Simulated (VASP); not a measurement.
# La2S (CdCl2 type) (R-3m) in VASP: single point with PBEsol

Aim: the single point of La2S (CdCl2 type) with PBEsol.

All numbers are computed with VASP 6.6.1; they aren't measurements. Logs are shortened: lines on timing, memory, paths and dates and some standing lists are left out, and cuts for length are marked.

## 1. The cell of the first run

The structure is trigonal, space group R-3m (No. 166). The conventional cell has a = 4.015 Å, b = 4.015 Å, c = 20.033 Å, α = 90.00°, β = 90.00°, γ = 120.00°. Within 3.7 Å of S (site symmetry -3m) lie 6 La at 2.84 Å. Within 3.7 Å of La (site symmetry 3m) lie 3 S at 2.84 Å.

## 2. Single point, PBEsol

Contents of INCAR:

```
SYSTEM = La2S
PREC = Accurate ; ENCUT = 520
EDIFF = 1E-6 ; ISMEAR = -1
SIGMA = 0.05 ; LREAL = .FALSE.
LASPH = .TRUE. ; NELM = 80
ALGO = Normal ; ISIF = 2
LWAVE = .FALSE. ; LCHARG = .TRUE.
GGA = PS ; LELF = .TRUE.
LVHAR = .TRUE. ; NBANDS = 21
```

Contents of KPOINTS:

```
regular mesh
0
G
  11 11 11
  0 0 0
```

Contents of POSCAR:

```
La2S
1.0
    2.0074126024     -1.1589802064      6.6778218029
    0.0000000000      2.3179604128      6.6778218029
   -2.0074126024     -1.1589802064      6.6778218029
S La
1 2
Direct
    0.0000000000      0.0000000000      0.0000000000
    0.2514278861      0.2514278861      0.2514278861
    0.7485721139      0.7485721139      0.7485721139
```

Potentials or basis: VASP PAW PBE potentials, release 64 (S, La).

The run is started by

```sh
> cat potpaw_PBE.64/S/POTCAR potpaw_PBE.64/La/POTCAR > POTCAR
> mpirun -np 1 vasp_std > vasp.out
```

OUTCAR:

```text
SYSTEM = La2S
   PREC = Accurate
   ENCUT = 520
   EDIFF = 1E-6
   ISMEAR = -1
   LREAL = .FALSE.
   LASPH = .TRUE.
   NELM = 80
   ISIF = 2
   GGA = PS

 ion  position               nearest neighbor table
   1  0.000  0.000  0.000-   3 2.84   2 2.84   3 2.84   2 2.84   2 2.84   3 2.84
   2  0.251  0.251  0.251-   1 2.84   1 2.84   1 2.84
   3  0.749  0.749  0.749-   1 2.84   1 2.84   1 2.84

  LATTYP: Found a trigonal (rhomboedric) cell.
 ALAT       =     7.0686805350
 COS(alpha) =     0.8387028925

  Lattice vectors:

 A1 = (   2.0074126024,  -1.1589802064,   6.6778218029)
 A2 = (   0.0000000000,   2.3179604128,   6.6778218029)
 A3 = (  -2.0074126024,  -1.1589802064,   6.6778218029)

Analysis of symmetry for initial positions (statically):
=====================================================================
 Subroutine PRICEL returns:
 Original cell was already a primitive cell.

 Routine SETGRP: Setting up the symmetry group for a
 trigonal (rhombohedral) supercell.

 Subroutine GETGRP returns: Found 12 space group operations
 (whereof 12 operations were pure point group operations)
 out of a pool of 12 trial point group operations.

The static configuration has the point symmetry D_3d.

Analysis of symmetry for dynamics (positions and initial velocities):
=====================================================================
 Subroutine PRICEL returns:
 Original cell was already a primitive cell.

 Routine SETGRP: Setting up the symmetry group for a
 trigonal (rhombohedral) supercell.

 Subroutine GETGRP returns: Found 12 space group operations
 (whereof 12 operations were pure point group operations)
 out of a pool of 12 trial point group operations.

The dynamic configuration has the point symmetry D_3d.

 Subroutine INISYM returns: Found 12 space group operations
 (whereof 12 operations are pure point group operations),
 and found     1 'primitive' translations

----------------------------------------------------------------------------------------

                                     Primitive cell

  volume of cell :      93.2178

  direct lattice vectors                    reciprocal lattice vectors
     2.007412602 -1.158980206  6.677821803     0.249076846 -0.143804584  0.049916476
     0.000000000  2.317960413  6.677821803     0.000000000  0.287609168  0.049916476
    -2.007412602 -1.158980206  6.677821803    -0.249076846 -0.143804584  0.049916476

  length of vectors
     7.068680535  7.068680535  7.068680535     0.291908699  0.291908699  0.291908699

  position of ions in fractional coordinates (direct lattice)
     0.000000000  0.000000000  0.000000000
     0.251427886  0.251427886  0.251427886
     0.748572114  0.748572114  0.748572114

  ion indices of the primitive-cell ions
   primitive index   ion index
                 1           1
                 2           2
                 3           3

----------------------------------------------------------------------------------------

 KPOINTS: regular mesh

Automatic generation of k-mesh.
 Grid dimensions read from file:
 generate k-points for:   11   11   11

 Generating k-lattice:

  Cartesian coordinates                     Fractional coordinates (reciprocal lattice)
     0.022643350 -0.013073144  0.004537861     0.090909091  0.000000000  0.000000000
     0.000000000  0.026146288  0.004537861     0.000000000  0.090909091  0.000000000
    -0.022643350 -0.013073144  0.004537861     0.000000000  0.000000000  0.090909091

  Length of vectors
     0.026537154  0.026537154  0.026537154

  Shift w.r.t. Gamma in fractional coordinates (k-lattice)
     0.000000000  0.000000000  0.000000000

 Subroutine IBZKPT returns following result:
 ===========================================

 Found    146 irreducible k-points:

 Following reciprocal coordinates:
            Coordinates               Weight
  0.000000  0.000000  0.000000      1.000000
  0.090909  0.000000  0.000000      6.000000
  0.181818  0.000000  0.000000      6.000000
  0.272727  0.000000  0.000000      6.000000
  0.363636  0.000000 -0.000000      6.000000
  0.454545 -0.000000 -0.000000      6.000000
[... 16 lines left out ...]
 -0.272727  0.181818  0.000000     12.000000
 -0.181818  0.181818 -0.000000      6.000000
 [... further k-points ...]
   k-points           NKPTS =    146   k-points in BZ     NKDIM =    146   number of bands    NBANDS=     21
   number of dos      NEDOS =    301   number of ions     NIONS =      3
   total plane-waves  NPLWV = 157464
   dimension x,y,z NGX =    54 NGY =   54 NGZ =   54
   dimension x,y,z NGXF=   108 NGYF=  108 NGZF=  108
   ions per type =               1   2
   NGX,Y,Z   is equivalent  to a cutoff of  12.70, 12.70, 12.70 a.u.
   NGXF,Y,Z  is equivalent  to a cutoff of  25.40, 25.40, 25.40 a.u.
 SYSTEM =  La2S
   PREC   = accura    normal or accurate (medium, high low for compatibility)
   ISTART =      0    job   : 0-new  1-cont  2-samecut
   ICHARG =      2    charge: 1-file 2-atom 10-const
   ISPIN  =      1    spin polarized calculation?
   LNONCOLLINEAR =      F non collinear calculations
   LSORBIT =      F    spin-orbit coupling
   LASPH  =      T    aspherical Exc in radial PAW
   ENCUT  =  520.0 eV  38.22 Ry    6.18 a.u.  13.14 13.14 13.14*2*pi/ulx,y,z
   NELM   =     80;   NELMIN=  2; NELMDL= -5     # of ELM steps
   EDIFF  = 0.1E-05   stopping-criterion for ELM
   LREAL  =      F    real-space projection
   EDIFFG = 0.1E-04   stopping-criterion for IOM
   NSW    =      0    number of steps for IOM
   IBRION =     -1    ionic relax: 0-MD 1-quasi-New 2-CG
   NFREE  =      0    steps in history (QN), initial steepest desc. (CG)
   ISIF   =      2    stress and relaxation
   ISYM   =      2    0-nonsym 1-usesym 2-fastsym
   POTIM  = 0.5000    time-step for ionic-motion
   TEBEG  =    0.0;   TEEND  =   0.0 temperature during run
   PSTRESS=    0.0 pullay stress
   NELECT =      28.0000    total number of electrons
   NUPDOWN=      -1.0000    fix difference up-down
   EMIN   =  10.00;   EMAX   =-10.00  energy-range for DOS
   EFERMI =   0.00;   METHOD = LEGACY
   ISMEAR =    -1;   SIGMA  =   0.05  broadening in eV -4-tet -1-fermi 0-gaus
   EFERMI_NEDOS =   21; number of points for ismear=-14 and -15
   IALGO  =     38    algorithm
   IMIX   =      4    mixing-type and parameters
     AMIX     =   0.40;   BMIX     =  1.00
     AMIX_MAG =   1.60;   BMIX_MAG =  1.00
  volume/ion in A,a.u.               =      31.07       209.69
  Fermi-wavevector in a.u.,A,eV,Ry     =   1.096380  2.071859 16.354883  1.202050
  Thomas-Fermi vector in A             =   2.232721
   LORBIT       =      0    0 simple, 1 ext, 2 COOP (PROOUT), +10 PAW based schemes
   GGA     = PS    functional components
   LHFCALC =     F    Hartree Fock is set to
   AEXX    =    0.0000 exact exchange contribution
   IVDW    =     0    specifies the selected vdW correction
   LEPSILON=     F    determine dielectric tensor
   LRPA    =     F    only Hartree local field effects (RPA)
 non-spin polarized calculation
  energy-cutoff  :      520.00
  volume of cell :       93.22
 maximum number of plane-waves:      2539
 NGX is ok and might be reduce to    54

 number of electron      28.0000000 magnetization

 Free energy of the ion-electron system (eV)
  ---------------------------------------------------
  ext. energy  EPLUGINS =         0.00000000
  ---------------------------------------------------
  free energy    TOTEN  =       -19.03150346 eV

  energy without entropy =      -18.99890260  energy(sigma->0) =      -19.01520303

 E-fermi :   7.5206     XC(G=0):  -9.6773

 val. band max:        7.5204825212   @ k =   0.2727   0.2727   0.1818
 cond. band min:       7.5283330504   @ k =  -0.3636   0.0909   0.0909
 fundamental gap:      0.0078505292
 Fermi energy:         7.5205812313

 k-point     1 :       0.0000    0.0000    0.0000
  band No.  band energies     occupation
      1     -25.3792      2.00000
      2     -25.2895      2.00000
      3      -9.9974      2.00000
      4      -8.8103      2.00000
      5      -8.8103      2.00000
      6      -8.7726      2.00000
[... 13 lines left out ...]
     20       9.2620      0.00000
     21       9.2895      0.00000

 k-point     2 :       0.0909    0.0000    0.0000
  band No.  band energies     occupation
      1     -25.3722      2.00000
      2     -25.2862      2.00000
      3      -9.9692      2.00000
      4      -8.8744      2.00000
      5      -8.8246      2.00000
      6      -8.8131      2.00000
[... 13 lines left out ...]
     20       9.2452      0.00000
     21       9.2683      0.00000

 k-point     3 :       0.1818    0.0000    0.0000
  band No.  band energies     occupation
      1     -25.3529      2.00000
      2     -25.2777      2.00000
      3      -9.8972      2.00000
      4      -9.0534      2.00000
      5      -8.9764      2.00000
      6      -8.8624      2.00000
[... 13 lines left out ...]
     20       9.2486      0.00000
     21       9.3209      0.00000

 k-point     4 :       0.2727    0.0000    0.0000
  band No.  band energies     occupation
      1     -25.3262      2.00000
      2     -25.2678      2.00000
      3      -9.8307      2.00000
      4      -9.2462      2.00000
      5      -9.1494      2.00000
      6      -8.9108      2.00000
[... 13 lines left out ...]
     20       9.2508      0.00000
     21       9.3863      0.00000

 k-point     5 :       0.3636    0.0000   -0.0000
  band No.  band energies     occupation
      1     -25.2987      2.00000
      2     -25.2614      2.00000
      3      -9.8477      2.00000
      4      -9.3678      2.00000
      5      -9.2237      2.00000
      6      -8.9543      2.00000
[... 13 lines left out ...]
     20       9.2992      0.00000
     21       9.3571      0.00000
[... 382 lines left out ...]
     20       9.3335      0.00000
     21       9.4325      0.00000

 k-point    22 :      -0.3636    0.1818    0.0000
  band No.  band energies     occupation
      1     -25.2734      2.00000
      2     -25.2571      2.00000
      3      -9.8520      2.00000
      4      -9.3964      2.00000
      5      -9.2156      2.00000
      6      -9.1421      2.00000
[... 13 lines left out ...]
     20       9.3352      0.00000
     21       9.4141      0.00000

 k-point    23 :      -0.2727    0.1818    0.0000
  band No.  band energies     occupation
      1     -25.2918      2.00000
      2     -25.2557      2.00000
      3      -9.8171      2.00000
      4      -9.3409      2.00000
      5      -9.2626      2.00000
      6      -9.0639      2.00000
[... 13 lines left out ...]
     20       9.3230      0.00000
     21       9.3672      0.00000

 k-point    24 :      -0.1818    0.1818   -0.0000
  band No.  band energies     occupation
      1     -25.3149      2.00000
      2     -25.2612      2.00000
      3      -9.8080      2.00000
      4      -9.2613      2.00000
      5      -9.2341      2.00000
      6      -8.9771      2.00000
[... 13 lines left out ...]
     20       9.2323      0.00000
     21       9.3665      0.00000

 [... further k-points ...]

------------------------ aborting loop because EDIFF is reached ----------------------------------------

  FORCE on cell =-STRESS in cart. coord.  units (eV):
  Direction    XX          YY          ZZ          XY          YZ          ZX
  --------------------------------------------------------------------------------------
  -------------------------------------------------------------------------------------
  Total       -0.0263559     -0.0263559     -0.0606238      0.0000000     -0.0000000     -0.0000000
  in kB       -0.4529911     -0.4529911     -1.0419703      0.0000000     -0.0000000     -0.0000000
  external PRESSURE =      -0.6493175 kB  Pullay stress =       0.0000000 kB

 VOLUME and BASIS-vectors are now :
 -----------------------------------------------------------------------------
  energy-cutoff  :      520.00
  volume of cell :       93.22
      direct lattice vectors                 reciprocal lattice vectors
     2.007412602 -1.158980206  6.677821803     0.249076846 -0.143804584  0.049916476
     0.000000000  2.317960413  6.677821803     0.000000000  0.287609168  0.049916476
    -2.007412602 -1.158980206  6.677821803    -0.249076846 -0.143804584  0.049916476

 POSITION                                       TOTAL-FORCE (eV/Angst)
 -----------------------------------------------------------------------------------
      0.00000      0.00000      0.00000         0.000000      0.000000      0.000000
      0.00000      0.00000      5.03697        -0.000000     -0.000000     -0.000319
      0.00000      0.00000     14.99649        -0.000000     -0.000000      0.000319
 -----------------------------------------------------------------------------------
    total drift:                                0.000000      0.000000     -0.000000

  FREE ENERGIE OF THE ION-ELECTRON SYSTEM (eV)
  ---------------------------------------------------
  free  energy   TOTEN  =       -19.0315034552 eV

  energy  without entropy=      -18.9989026031  energy(sigma->0) =      -19.01520303
```

It took 7.2 min on 1 thread of Intel Xeon 6975P-C (Granite Rapids), shared host; peak memory 0.63 GiB.

Results:

```yaml
Free_energy: -19.0315 eV
Pressure: -0.1 GPa
Band_gap_on_the_k_mesh: zero (bands 14 and 15 overlap by 0.90 eV)
```

Caveat: the PAW data sets were made with another functional, which shifts forces and pressure a little; spin-orbit coupling is left out, which moves the levels of the heavy elements.
